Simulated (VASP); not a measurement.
Here is a VASP 6.6.1 calculation.

File INCAR:

```
SYSTEM = CsN
ALGO     = Normal         ! electronic algorithm
EDIFF    = 1E-7           ! SCF threshold, eV
EDIFFG   = -0.03          ! ionic threshold
ENCUT    = 600            ! plane-wave cutoff, eV
GGA      = PS             ! functional
GGA_COMPAT= .FALSE.      
IBRION   = 2              ! ionic algorithm
ISIF     = 3              ! what is computed and relaxed
ISMEAR   = -1             ! smearing method
LASPH    = .TRUE.         ! aspherical terms in the spheres
LCHARG   = .FALSE.        ! write CHGCAR
LREAL    = .FALSE.        ! projectors in reciprocal space
LWAVE    = .FALSE.        ! write WAVECAR
NELM     = 120            ! most SCF steps
NELMIN   = 4            
NSW      = 80             ! ionic steps
PREC     = Accurate       ! precision mode
SIGMA    = 0.02           ! smearing width, eV
```

Contents of KPOINTS:

```
k-points
0
G
  6 6 3
  0 0 0
```

POSCAR

```
CsN
1.0
    4.3777303828      0.0000000000      0.0000000000
   -2.1888651914      3.7912257225      0.0000000000
    0.0000000000      0.0000000000      7.3150544230
Cs N
2 2
Direct
    0.3333333333      0.6666666667      0.0101341501
    0.6666666667      0.3333333333      0.5101341501
    0.3333333333      0.6666666667      0.3648658499
    0.6666666667      0.3333333333      0.8648658499
```

Potentials or basis: VASP PAW PBE potentials, release 64 (Cs_sv, N).

Launch:

```console
$ cat potpaw_PBE.64/Cs_sv/POTCAR potpaw_PBE.64/N/POTCAR > POTCAR
$ mpirun -np 1 vasp_std > vasp.out
```

(1) Predict the relaxed volume.

(2) Predict the space group after relaxing (to 0.1 Å).

(3) Estimate the relaxed cell.

## Answers

(1) 30.86 Å³/atom.

(2) P6_3mc (No. 186).

(3) a = 4.395 Å, b = 4.395 Å, c = 7.380 Å, α = 90.00°, β = 90.00°, γ = 120.00°.

Caveat: the PAW data sets were made with another functional, which shifts forces and pressure a little.

Run time: the PBEsol cell relaxation behind this (4 atoms in its input) took 84 s on one MPI rank of Intel Xeon 8481C. The host was shared, so the time is rough.
